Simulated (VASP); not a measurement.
A run of VASP 6.6.1 is set up as follows.

File INCAR:

```
SYSTEM = Ga3Se
PREC = Accurate
ENCUT = 520
EDIFF = 1E-7
ISMEAR = -1
SIGMA = 0.05
LREAL = .FALSE.
LASPH = .TRUE.
NELM = 60
ALGO = Normal
ISIF = 2
LWAVE = .FALSE.
LCHARG = .FALSE.
GGA = PS
NBANDS = 30
```

Contents of KPOINTS:

```
regular mesh
0
G
  6 6 6
  0 0 0
```

File POSCAR:

```
Ga3Se
1.0
    4.4324650000      0.0000000000      0.0000000000
    0.0000000000      4.4324650000      0.0000000000
    0.0000000000      0.0000000000      4.4324650000
Se Ga
1 3
Direct
    0.0009510000      0.0023570000      0.0027340000
    0.5122880000      0.4914970000     -0.0003980000
    0.5063790000      0.0011830000      0.4970060000
    0.0050230000      0.4984880000      0.4909640000
```

Potentials or basis: VASP PAW PBE potentials, release 64 (Se, Ga_d).

Launch:

```bash
$ cat potpaw_PBE.64/Se/POTCAR potpaw_PBE.64/Ga_d/POTCAR > POTCAR
$ mpirun -np 1 vasp_std > vasp.out
```

Problem. Predict the largest force.

Solution. 0.071 eV/Å.

Problem. What does it give for the band gap on the k mesh?

Solution. Zero (an odd number of electrons rules out a gap without spin polarisation).

Forces in eV/Å, atoms in the order of the input:
```
Se   0.015 -0.019 -0.018
Ga  -0.033  0.039 -0.049
Ga  -0.023 -0.048  0.029
Ga   0.042  0.028  0.039
```

Caveat: the cell differs from its parent crystal (atoms moved at random); the cell stands under tension; the PAW data sets were made with another functional, which shifts forces and pressure a little.

Timing: the PBEsol single point behind this (4 atoms in its input) took 3.7 min (wall time) on one MPI rank of Intel Xeon Platinum 8488C (Sapphire Rapids). The host was shared, so the time is rough.
